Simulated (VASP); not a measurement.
The system is Fe.

```
Fe
1.0
     2.36784    0.00000    0.00000
     0.00000    2.36784    0.00000
     0.00000    0.00000    2.36784
Fe
1
Direct
  0.00000 0.00000 0.00000
```

This isn't the form of Fe at room conditions, which is bcc.

Base run:

| Quantity | Value |
| --- | --- |
| Program | VASP 6.6.1 |
| Functional | PBE |
| Potentials or basis | VASP PAW PBE potentials, release 64 (Fe) |
| Cutoff | 520 eV |
| k mesh | 25 × 25 × 25 |
| Occupations | fermi-dirac, width 0.03 eV |
| Spin | collinear spin, ferromagnetic start |
| Starting moments | [3.0] μB |

Its results: pressure 0.0 GPa; net moment 2.40 μB per cell; site moments Fe +2.39 μB.

After a change of settings the same cell gave: pressure -9.7 GPa; net moment 1.70 μB per cell; site moments Fe +1.72 μB. Which change was it?
A. k mesh from 25 × 25 × 25 to 14 × 14 × 14
B. k mesh from 25 × 25 × 25 to 9 × 9 × 9
C. k mesh from 25 × 25 × 25 to 5 × 5 × 5
D. k mesh from 25 × 25 × 25 to 14 × 14 × 14; further incar settings from ALGO = Normal; EDIFF = 1e-08; NBANDS = 14 to ALGO = Normal; EDIFF = 1e-07; NBANDS = 14

C.

Caveats: some runs use coarse meshes.

Timing: 6 timed runs behind this needed 5 s to 1.9 min of wall time each (median 22 s), on one MPI rank of AMD EPYC 7R13 (Zen 3). Launch command: `mpirun -np 1 vasp_std > vasp.out`. The hosts were shared with other jobs.
